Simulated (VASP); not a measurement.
Input of a VASP 6.6.1 run:

File INCAR:

```
SYSTEM = CoSn
PREC = Accurate ; ENCUT = 520
EDIFF = 1E-7 ; ISMEAR = 0
SIGMA = 0.1 ; LREAL = .FALSE.
LASPH = .TRUE. ; NELM = 60
ALGO = Fast ; ISIF = 2
LWAVE = .FALSE. ; LCHARG = .TRUE.
GGA = PE ; LELF = .TRUE.
LVHAR = .TRUE. ; NBANDS = 44
```

The input KPOINTS:

```
regular mesh
0
G
  12 12 10
  0 0 0
```

The input POSCAR:

```
CoSn
1.0
    5.2952200950      0.0000000000      0.0000000000
   -2.6476100475      4.5857951209      0.0000000000
    0.0000000000      0.0000000000      4.2327251252
Co Sn
3 3
Direct
    0.0000000000      0.5000000000      0.0000000000
    0.5000000000      0.5000000000      0.0000000000
    0.5000000000      0.0000000000      0.0000000000
    0.6666666667      0.3333333333      0.5000000000
    0.3333333333      0.6666666667      0.5000000000
    0.0000000000      0.0000000000      0.0000000000
```

Potentials or basis: VASP PAW PBE potentials, release 64 (Co, Sn_d).

The run is started by

```sh
$ cat potpaw_PBE.64/Co/POTCAR potpaw_PBE.64/Sn_d/POTCAR > POTCAR
$ mpirun -np 1 vasp_std > vasp.out
```

(1) What does it give for the band gap on the k mesh?

(2) What does it give for the pressure?

Results:

(1) zero (an odd number of electrons rules out a gap without spin polarisation).

(2) -0.1 GPa.

Caveat: spin-orbit coupling is left out, which moves the levels of the heavy elements; the run has no spin polarisation.

Cost: the PBE single point behind this (6 atoms in its input) took 6.5 min of wall time on one MPI rank of AMD EPYC 9R45 (Zen 5). The host was shared with other jobs, which can slow a run.
